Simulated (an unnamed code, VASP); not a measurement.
**ICl2O2 in VASP and in the unnamed code**

Contents of INCAR:

```
SYSTEM = ICl2O2
  PREC = Accurate
  ENCUT = 520
  EDIFF = 1E-6
  ISMEAR = -1
  SIGMA = 0.1
  LREAL = .False.
  LASPH = .True.
  NELM = 120
  ALGO = Normal
  ISIF = 2
  LWAVE = .False.
  LCHARG = .False.
  GGA = LIBXC
  LIBXC1 = GGA_X_RPBE
  LIBXC2 = GGA_C_PBE
  NBANDS = 24
  GGA_COMPAT = .False.
```

KPOINTS

```
regular mesh
0
Gamma
  4 5 3
  0 0 0
```

POSCAR

```
ICl2O2
1.0
    4.1324370000     -0.0464000000      0.0168720000
   -0.0402140000      3.4749400000     -0.0151940000
    0.0335360000     -0.0348480000      8.1575200000
I O Cl
1 2 2
Direct
    0.9675110000      0.5085320000      0.0984230000
    0.0643650000      0.9989490000      0.9907430000
    0.4853070000      0.4689190000      0.0353410000
    0.9741110000      0.9415520000      0.3449230000
    0.4055220000      0.4880770000      0.6227230000
```

Input for the unnamed code:

```yaml
crystal:
  lattice:
    - [4.132437, -0.0464, 0.016872]
    - [-0.040214, 3.47494, -0.015194]
    - [0.033536, -0.034848, 8.15752]
  atoms:
    - { symbol: I, position: [0.967511, 0.508532, 0.098423] }
    - { symbol: O, position: [0.064365, 0.998949, 0.990743] }
    - { symbol: O, position: [0.485307, 0.468919, 0.035341] }
    - { symbol: Cl, position: [0.974111, 0.941552, 0.344923] }
    - { symbol: Cl, position: [0.405522, 0.488077, 0.622723] }
kpoints:
  mp_grid: { grid: [4, 5, 3], shift: [0.0, 0.0, 0.0] }
magnetization:
  spin_polarized: false
scf:
  occupations: { method: fermi_dirac }
  lower_state_search: "off"
  max_iter: 200
hamiltonian:
  pseudopotentials: { kind: paw }
  xc: { exchange: rpbe, correlation: pbe }
basis:
  ecutwfc: 420
  fft_grid_basis: typed
output:
  forces: true
  stress: true
  eigenvalues: true
  bader: true
  populations: true
  elf: true
  write_potential: true
  volumetric_format: npy
  dos:
    e_range: [-12, 8]
    de: 0.05
    projected: { site_lists: { Cl: [Cl], I: [I], O: [O] } }
checkpoint:
  read: saved_state
```

Alike in both runs: task single point; functional rpbe exchange, pbe correlation; k mesh 4 × 5 × 3; no spin polarisation.

|  | VASP | unnamed code |
| --- | --- | --- |
| version | VASP 6.6.1 | unnamed code |
| potentials or method | VASP PAW PBE potentials, release 64 (I, O, Cl) | PAW plane waves |
| plane-wave cutoff (eV) | 520 | 420 |
| occupations | fermi-dirac, width 0.1 eV | fermi-dirac |
| valence electrons in the cell | 33 | 43 |

```tsv
	VASP	unnamed code	unnamed code less VASP
pressure (GPa)	2.5	2.8	+0.32
traceless stress, the component that is largest in VASP (GPa)	-6.49	-6.55	-0.065
rms of the force components (eV/Å)	0.839	0.851	+0.0128
```

VASP's potentials were made for PBE, not for rpbe exchange, pbe correlation. Atom by atom the forces differ by 0.024 eV/Å (rms over components). VASP's potentials hold 33 valence electrons a cell and the unnamed code's 43, so a difference there can come from the potentials and not from the codes.

The k mesh is coarse, so the values compare programs but aren't converged. Spin-orbit coupling is off throughout.
